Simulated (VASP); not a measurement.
# Er (Im-3m) in VASP: a series of runs, part 2 of 2

VASP 6.6.1.

## (4) Single point, PBEsol (34.05 Å³/atom)

This run uses another cell than the first one, of 34.05 Å³/atom.

INCAR

```
PREC = Accurate ; ENCUT = 600
EDIFF = 1E-6 ; ISMEAR = -1
SIGMA = 0.05 ; LREAL = F
LASPH = T ; NELM = 200
ALGO = Normal ; ISIF = 2
LWAVE = F ; LCHARG = F
GGA = PS ; NBANDS = 17
GGA_COMPAT = F ; LMAXMIX = 6
```

KPOINTS

```
Automatic mesh
0
Gamma
  12 12 12
```

POSCAR

```
Er
1.0
   -2.0417865393      2.0417865393      2.0417865393
    2.0417865393     -2.0417865393      2.0417865393
    2.0417865393      2.0417865393     -2.0417865393
Er
1
Direct
    0.0000000000      0.0000000000      0.0000000000
```

Potentials or basis: VASP PAW PBE potentials, release 64 (Er).

Started as:

```console
> cat potpaw_PBE.64/Er/POTCAR > POTCAR
> mpirun -np 1 vasp_std > vasp.out
```

OUTCAR:

```text
PREC = Accurate
   ENCUT = 600
   EDIFF = 1E-6
   ISMEAR = -1
   LREAL = F
   LASPH = T
   NELM = 200
   ISIF = 2
   GGA = PS

 ion  position               nearest neighbor table
   1  0.000  0.000  0.000-

  LATTYP: Found a body centered cubic cell.
 ALAT       =     4.0835730786

  Lattice vectors:

 A1 = (  -2.0417865393,   2.0417865393,   2.0417865393)
 A2 = (   2.0417865393,  -2.0417865393,   2.0417865393)
 A3 = (   2.0417865393,   2.0417865393,  -2.0417865393)

Analysis of symmetry for initial positions (statically):
=====================================================================
 Subroutine PRICEL returns:
 Original cell was already a primitive cell.

 Routine SETGRP: Setting up the symmetry group for a
 body centered cubic supercell.

 Subroutine GETGRP returns: Found 48 space group operations
 (whereof 48 operations were pure point group operations)
 out of a pool of 48 trial point group operations.

The static configuration has the point symmetry O_h .

Analysis of symmetry for dynamics (positions and initial velocities):
=====================================================================
 Subroutine PRICEL returns:
 Original cell was already a primitive cell.

 Routine SETGRP: Setting up the symmetry group for a
 body centered cubic supercell.

 Subroutine GETGRP returns: Found 48 space group operations
 (whereof 48 operations were pure point group operations)
 out of a pool of 48 trial point group operations.

The dynamic configuration has the point symmetry O_h .

 Subroutine INISYM returns: Found 48 space group operations
 (whereof 48 operations are pure point group operations),
 and found     1 'primitive' translations

[... 104 lines left out ...]
   NUPDOWN=      -1.0000    fix difference up-down
   EMIN   =  10.00;   EMAX   =-10.00  energy-range for DOS
   EFERMI =   0.00;   METHOD = LEGACY
   ISMEAR =    -1;   SIGMA  =   0.05  broadening in eV -4-tet -1-fermi 0-gaus
   EFERMI_NEDOS =   21; number of points for ismear=-14 and -15
   IALGO  =     38    algorithm
   IMIX   =      4    mixing-type and parameters
     AMIX     =   0.40;   BMIX     =  1.00
     AMIX_MAG =   1.60;   BMIX_MAG =  1.00
  volume/ion in A,a.u.               =      34.05       229.77
  Fermi-wavevector in a.u.,A,eV,Ry     =   1.415312  2.674551 27.253923  2.003107
  Thomas-Fermi vector in A             =   2.536763
   LORBIT       =      0    0 simple, 1 ext, 2 COOP (PROOUT), +10 PAW based schemes
   GGA     = PS    functional components
   LHFCALC =     F    Hartree Fock is set to
   AEXX    =    0.0000 exact exchange contribution
   IVDW    =     0    specifies the selected vdW correction
   LEPSILON=     F    determine dielectric tensor
   LRPA    =     F    only Hartree local field effects (RPA)
 non-spin polarized calculation
  energy-cutoff  :      600.00
  volume of cell :       34.05
 maximum number of plane-waves:      1157
   NGX = 15   NGY = 15   NGZ = 15

 number of electron      21.9999992 magnetization

 Free energy of the ion-electron system (eV)
  ---------------------------------------------------
  ext. energy  EPLUGINS =         0.00000000
  ---------------------------------------------------
  free energy    TOTEN  =        -4.32600661 eV

  energy without entropy =       -4.09572014  energy(sigma->0) =       -4.21086338

 E-fermi :   1.7853     XC(G=0):  -9.8070

 val. band max:        1.7847126303   @ k =   0.5000   0.5000   0.1667
 cond. band min:       1.7883873793   @ k =  -0.4167   0.5000   0.3333
 fundamental gap:      0.0036747490
 Fermi energy:         1.7852698675

 k-point     1 :       0.0000    0.0000    0.0000
  band No.  band energies     occupation
      1     -46.4151      2.00000
      2     -20.5363      2.00000
      3     -20.5363      2.00000
      4     -20.5363      2.00000
      5      -3.0784      2.00000
      6       1.5744      1.97094
[... 457 lines left out ...]
      4     -20.5721      2.00000
      5       0.6056      2.00000
      6       1.5860      1.96351
[... 9 lines left out ...]
     16       7.5788      0.00000
     17       9.5936      0.00000

 [... further k-points ...]

------------------------ aborting loop because EDIFF is reached ----------------------------------------

  FORCE on cell =-STRESS in cart. coord.  units (eV):
  Direction    XX          YY          ZZ          XY          YZ          ZX
  --------------------------------------------------------------------------------------
  -------------------------------------------------------------------------------------
  Total       -0.7697349     -0.7697349     -0.7697349     -0.0000000      0.0000000      0.0000000
  in kB      -36.2210255    -36.2210255    -36.2210255     -0.0000000      0.0000000      0.0000000
  external PRESSURE =     -36.2210255 kB  Pullay stress =       0.0000000 kB

 VOLUME and BASIS-vectors are now :
 -----------------------------------------------------------------------------
  energy-cutoff  :      600.00
  volume of cell :       34.05
      direct lattice vectors                 reciprocal lattice vectors
    -2.041786539  2.041786539  2.041786539     0.000000000  0.244883581  0.244883581
     2.041786539 -2.041786539  2.041786539     0.244883581  0.000000000  0.244883581
     2.041786539  2.041786539 -2.041786539     0.244883581  0.244883581  0.000000000

 POSITION                                       TOTAL-FORCE (eV/Angst)
 -----------------------------------------------------------------------------------
      0.00000      0.00000      0.00000        -0.000000      0.000000     -0.000000
 -----------------------------------------------------------------------------------
    total drift:                               -0.000000     -0.000000     -0.000000

  FREE ENERGIE OF THE ION-ELECTRON SYSTEM (eV)
  ---------------------------------------------------
  free  energy   TOTEN  =        -4.3260066120 eV

  energy  without entropy=       -4.0957201440  energy(sigma->0) =       -4.21086338
```

OSZICAR:

```text
N       E                     dE             d eps       ncg     rms          rms(c)
DAV:   1     0.132831235987E+03    0.13283E+03   -0.90645E+03  3395   0.858E+03
DAV:   2     0.170260759706E+02   -0.11581E+03   -0.10976E+03  3621   0.517E+02
DAV:   3    -0.169070729095E+01   -0.18717E+02   -0.18338E+02  3737   0.142E+02
DAV:   4    -0.401056684903E+01   -0.23199E+01   -0.22503E+01  4365   0.423E+01
[... 12 lines left out ...]
DAV:  17    -0.432636591905E+01    0.51716E-03   -0.20907E-04  4083   0.386E-01    0.661E-01
DAV:  18    -0.432602998529E+01    0.33593E-03   -0.79967E-04  4558   0.732E-01    0.486E-01
DAV:  19    -0.432602106069E+01    0.89246E-05   -0.46708E-05  3296   0.523E-02    0.348E-01
DAV:  20    -0.432600689726E+01    0.14163E-04   -0.16255E-05  4761   0.483E-02    0.246E-01
DAV:  21    -0.432600661196E+01    0.28530E-06   -0.21205E-06  3373   0.216E-02
   1 F= -.43260066E+01 E0= -.42108634E+01  d E =-.230286E+00
```

stdout:

```text
POSCAR found type information on POSCAR Er
 POSCAR found :  1 types and       1 ions
 scaLAPACK will be used
 -----------------------------------------------------------------------------
|                                                                             |
|                                                                             |
|     You enforced a specific xc type in the INCAR file but a different       |
|     I HOPE YOU KNOW WHAT YOU ARE DOING!                                     |
|                                                                             |
 -----------------------------------------------------------------------------

 LDA part: xc-table for (Slater+PW92), standard interpolation
 POSCAR, INCAR and KPOINTS ok, starting setup
 FFT: planning ... GRIDC
 FFT: planning ... GRID_SOFT
 FFT: planning ... GRID
 WAVECAR not read
 entering main loop
```

Run time: 1.7 min. Hardware: 1 thread of Intel Xeon 8481C, shared host; peak memory 0.21 GiB.

Results:

- Free energy: -4.3260 eV
- Pressure: -3.6 GPa
- Band gap on the k mesh: zero (bands 11 and 12 overlap by 0.05 eV)

Levels at points of the mesh, in eV from the Fermi level:
| k point | band 9 | band 10 | band 11 | band 12 | band 13 | band 14 | band 15 | band 16 |
| --- | --- | --- | --- | --- | --- | --- | --- | --- |
| (0.00, 0.00, 0.00) | -0.04 | -0.04 | -0.04 | 0.02 | 2.92 | 2.92 | 2.92 | 4.97 |
| (0.50, 0.00, 0.00) | -0.08 | -0.07 | -0.05 | -0.02 | 1.22 | 1.22 | 4.78 | 5.76 |
| (0.50, 0.50, 0.50) | -0.16 | -0.16 | -0.03 | -0.03 | -0.03 | 5.99 | 5.99 | 5.99 |

Caveat: the cell stands under tension; the PAW data sets were made with another functional, which shifts forces and pressure a little; spin-orbit coupling is left out, which moves the levels of the heavy elements; semilocal functionals describe open f shells poorly, which spoils levels, moments and volumes. Spin polarisation is off, so any magnetic state and its effect on volume and gap are missing.

## (5) Single point, PBEsol, collinear spin, ferromagnetic start (22.90 Å³/atom)

This run uses another cell than the first one, of 22.90 Å³/atom.

INCAR

```
SYSTEM = Er
PREC = Accurate
ENCUT = 600
EDIFF = 1E-6
ISMEAR = -1
SIGMA = 0.05
LREAL = .False.
LASPH = .True.
NELM = 200
ALGO = Normal
ISIF = 2
LWAVE = .False.
LCHARG = .False.
ISPIN = 2
MAGMOM = 3
LORBIT = 11
LMAXMIX = 6
GGA = PS
NBANDS = 21
GGA_COMPAT = .False.
```

KPOINTS

```
Automatic mesh
0
Gamma
  12 12 12
  0 0 0
```

POSCAR

```
Er
1.0
   -1.7890535821      1.7890535821      1.7890535821
    1.7890535821     -1.7890535821      1.7890535821
    1.7890535821      1.7890535821     -1.7890535821
Er
1
Direct
    0.0000000000      0.0000000000      0.0000000000
```

Potentials or basis: VASP PAW PBE potentials, release 64 (Er).

Started as:

```console
> cat potpaw_PBE.64/Er/POTCAR > POTCAR
> mpirun -np 1 vasp_std > vasp.out
```

OUTCAR:

```text
SYSTEM = Er
   PREC = Accurate
   ENCUT = 600
   EDIFF = 1E-6
   ISMEAR = -1
   LREAL = .False.
   LASPH = .True.
   NELM = 200
   ISIF = 2
   ISPIN = 2
   LORBIT = 11
   GGA = PS

 ion  position               nearest neighbor table
   1  0.000  0.000  0.000-

  LATTYP: Found a body centered cubic cell.
 ALAT       =     3.5781071642

  Lattice vectors:

 A1 = (  -1.7890535821,   1.7890535821,   1.7890535821)
 A2 = (   1.7890535821,  -1.7890535821,   1.7890535821)
 A3 = (   1.7890535821,   1.7890535821,  -1.7890535821)

Analysis of symmetry for initial positions (statically):
=====================================================================
 Subroutine PRICEL returns:
 Original cell was already a primitive cell.

 Routine SETGRP: Setting up the symmetry group for a
 body centered cubic supercell.

 Subroutine GETGRP returns: Found 48 space group operations
 (whereof 48 operations were pure point group operations)
 out of a pool of 48 trial point group operations.

The static configuration has the point symmetry O_h .

Analysis of symmetry for dynamics (positions and initial velocities):
=====================================================================
 Subroutine PRICEL returns:
 Original cell was already a primitive cell.

 Routine SETGRP: Setting up the symmetry group for a
 body centered cubic supercell.

 Subroutine GETGRP returns: Found 48 space group operations
 (whereof 48 operations were pure point group operations)
 out of a pool of 48 trial point group operations.

The dynamic configuration has the point symmetry O_h .

Analysis of structural, dynamic, and magnetic symmetry:
=====================================================================
 Subroutine PRICEL returns:
 Original cell was already a primitive cell.

 Routine SETGRP: Setting up the symmetry group for a
 body centered cubic supercell.

 Subroutine GETGRP returns: Found 48 space group operations
 (whereof 48 operations were pure point group operations)
 out of a pool of 48 trial point group operations.

The overall configuration has the point symmetry O_h .

 Subroutine INISYM returns: Found 48 space group operations
[... 131 lines left out ...]
   NGX = 13   NGY = 13   NGZ = 13

 number of electron      22.0000008 magnetization       2.2815786

 Free energy of the ion-electron system (eV)
  ---------------------------------------------------
  ext. energy  EPLUGINS =         0.00000000
  ---------------------------------------------------
  free energy    TOTEN  =        -4.96994832 eV

  energy without entropy =       -4.86741326  energy(sigma->0) =       -4.91868079

 E-fermi :   3.7247     XC(G=0): -11.8190

 val. band max:        3.7245466762   @ k =   0.3333   0.1667  -0.0000
 cond. band min:       3.7247119336   @ k =   0.2500   0.0000   0.0000
 fundamental gap:      0.0001652573
 Fermi energy:         3.7246876527

 spin component 1

 k-point     1 :       0.0000    0.0000    0.0000
  band No.  band energies     occupation
      1     -45.4786      1.00000
      2     -18.8306      1.00000
      3     -18.8306      1.00000
      4     -18.8306      1.00000
      5      -2.0222      1.00000
      6       1.4935      1.00000
[... 565 lines left out ...]
     20      19.7351      0.00000
     21      23.9031      0.00000

 [... further k-points ...]

 spin component 2

 k-point     1 :       0.0000    0.0000    0.0000
  band No.  band energies     occupation
      1     -44.4891      1.00000
      2     -18.1101      1.00000
      3     -18.1101      1.00000
      4     -18.1101      1.00000
      5      -1.9962      1.00000
      6       3.0766      1.00000
[... 565 lines left out ...]
     20      20.0198      0.00000
     21      24.0200      0.00000

 [... further k-points ...]

------------------------ aborting loop because EDIFF is reached ----------------------------------------

  FORCE on cell =-STRESS in cart. coord.  units (eV):
  Direction    XX          YY          ZZ          XY          YZ          ZX
  --------------------------------------------------------------------------------------
  -------------------------------------------------------------------------------------
  Total        1.9695703      1.9695703      1.9695703     -0.0000000      0.0000000     -0.0000000
  in kB      137.7691695    137.7691695    137.7691695     -0.0000000      0.0000000     -0.0000000
  external PRESSURE =     137.7691695 kB  Pullay stress =       0.0000000 kB

 VOLUME and BASIS-vectors are now :
 -----------------------------------------------------------------------------
  energy-cutoff  :      600.00
  volume of cell :       22.90
      direct lattice vectors                 reciprocal lattice vectors
    -1.789053582  1.789053582  1.789053582     0.000000000  0.279477376  0.279477376
     1.789053582 -1.789053582  1.789053582     0.279477376  0.000000000  0.279477376
     1.789053582  1.789053582 -1.789053582     0.279477376  0.279477376  0.000000000

 POSITION                                       TOTAL-FORCE (eV/Angst)
 -----------------------------------------------------------------------------------
      0.00000      0.00000      0.00000         0.000000      0.000000      0.000000
 -----------------------------------------------------------------------------------
    total drift:                               -0.000000     -0.000000     -0.000000

  FREE ENERGIE OF THE ION-ELECTRON SYSTEM (eV)
  ---------------------------------------------------
  free  energy   TOTEN  =        -4.9699483175 eV

  energy  without entropy=       -4.8674132647  energy(sigma->0) =       -4.91868079

 total charge

# of ion       s       p       d       f       tot
--------------------------------------------------
    1        2.170   5.742   0.555  11.356  19.823

 magnetization (x)

# of ion       s       p       d       f       tot
--------------------------------------------------
    1        0.004  -0.021  -0.006   2.347   2.323
```

OSZICAR:

```text
N       E                     dE             d eps       ncg     rms          rms(c)
DAV:   1     0.124546215178E+03    0.12455E+03   -0.83034E+03  8979   0.713E+03
DAV:   2     0.149066672730E+02   -0.10964E+03   -0.99466E+02  8770   0.537E+02
DAV:   3    -0.201521533602E+01   -0.16922E+02   -0.16018E+02  7652   0.123E+02
DAV:   4    -0.516918867695E+01   -0.31540E+01   -0.30814E+01 11625   0.446E+01
[... 35 lines left out ...]
DAV:  40    -0.496995473415E+01   -0.52633E-04   -0.14748E-04 10689   0.357E-01    0.993E-02
DAV:  41    -0.496994874685E+01    0.59873E-05   -0.84809E-06  7069   0.104E-01    0.665E-02
DAV:  42    -0.496993461543E+01    0.14131E-04   -0.60902E-05  8678   0.238E-01    0.553E-02
DAV:  43    -0.496994783553E+01   -0.13220E-04   -0.39013E-05  7846   0.206E-01    0.438E-02
DAV:  44    -0.496994831750E+01   -0.48198E-06   -0.31233E-06  4039   0.567E-02
   1 F= -.49699483E+01 E0= -.49186808E+01  d E =-.102535E+00  mag=     2.2825
```

stdout:

```text
POSCAR found type information on POSCAR Er
 POSCAR found :  1 types and       1 ions
 scaLAPACK will be used
 -----------------------------------------------------------------------------
|                                                                             |
|                                                                             |
|     You enforced a specific xc type in the INCAR file but a different       |
|     I HOPE YOU KNOW WHAT YOU ARE DOING!                                     |
|                                                                             |
 -----------------------------------------------------------------------------

 LDA part: xc-table for (Slater+PW92), standard interpolation
 POSCAR, INCAR and KPOINTS ok, starting setup
 FFT: planning ... GRIDC
 FFT: planning ... GRID_SOFT
 FFT: planning ... GRID
 WAVECAR not read
 entering main loop
```

Run time: 4.3 min. Hardware: 1 thread of Intel Xeon 8481C, shared host; peak memory 0.24 GiB.

What came out:

| Item | Value |
| --- | --- |
| Free energy | -4.9699 eV |
| Pressure | 13.8 GPa |
| Net moment | 2.28 μB per cell |
| Site moments | Er +2.32 μB |
| Valence electrons inside the program's atomic spheres | Er 19.82 |

Caveat: the magnetic or orbital state may not be the lowest; the cell stands under pressure; the PAW data sets were made with another functional, which shifts forces and pressure a little; spin-orbit coupling is left out, which moves the levels of the heavy elements; semilocal functionals describe open f shells poorly, which spoils levels, moments and volumes. The state reached can hang on the start; a lower one may exist.

## (6) The runs side by side

```tsv
spin	cell	gap on the mesh (eV)	pressure (GPa)	moment (μB)
off	a = 2.983 Å, angles 109.5°, 1 atom	none	17.2	-
collinear, ferromagnetic start	a = 2.983 Å, angles 109.5°, 1 atom	none	21.2	2.26
off	a = 3.536 Å, angles 109.5°, 1 atom	none	-3.6	-
collinear, ferromagnetic start	a = 3.099 Å, angles 109.5°, 1 atom	none	13.8	2.28
```

Alike in all rows: task single point; level PBEsol; potentials or basis VASP PAW PBE potentials, release 64 (Er); k mesh 12 × 12 × 12; cutoff (eV) 600; smearing fermi-dirac 0.05 eV.

Caveats: the PAW data sets were made with another functional, which shifts forces and pressure a little; spin-orbit coupling is left out, which moves the levels of the heavy elements; semilocal functionals describe open f shells poorly, which spoils levels, moments and volumes; the cell stands under pressure (at least some runs); the magnetic or orbital state may not be the lowest (at least some runs); the cell stands under tension (at least some runs).

Total energies depend on the potentials used, so only differences within one code and one set of settings carry meaning.
